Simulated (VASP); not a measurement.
Input of a VASP 6.6.1 run:

File INCAR:

```
  ALGO = Normal
  EDIFF = 1E-6
  ENCUT = 520
  GGA = CA
  ISIF = 2
  ISMEAR = -1
  LASPH = T
  LCHARG = F
  LREAL = F
  LWAVE = F
  NBANDS = 33
  NELM = 100
  PREC = Accurate
  SIGMA = 0.05
```

Contents of KPOINTS:

```
k-points
0
Gamma
  4 4 4
```

File POSCAR:

```
Ti3Sn
1.0
    4.1569290000      0.0000000000      0.0000000000
    0.0000000000      4.1569290000      0.0000000000
    0.0000000000      0.0000000000      4.1569290000
Ti Sn
3 1
Direct
    0.4968154526      0.4982708512      0.0132056573
    0.4969860518     -0.0068299644      0.5147065471
    0.0005579657      0.4985747674      0.5145507470
   -0.0030098440     -0.0008019388      0.0143224153
```

Potentials or basis: VASP PAW LDA potentials, release 64 (Ti_sv, Sn_d).

Launch:

```bash
$ cat potpaw_LDA.64/Ti_sv/POTCAR potpaw_LDA.64/Sn_d/POTCAR > POTCAR
$ mpirun -np 1 vasp_std > vasp.out
```

(1) Predict the band gap on the k mesh.

(2) Estimate the largest force.

(3) Predict the pressure.

Answers

(1) zero (band 25 reaches 9.60 eV, above the bottom of band 26 at 8.79 eV).

(2) 0.087 eV/Å.

(3) -7.5 GPa.

Caveat: the k points lie up to 0.38 Å⁻¹ apart; spin-orbit coupling is left out, which moves the levels of the heavy elements.

Timing: the LDA single point behind this (4 atoms in its input) took 42 s of wall time on one MPI rank of Intel Xeon Platinum 8375C (Ice Lake). The host was shared with other jobs.
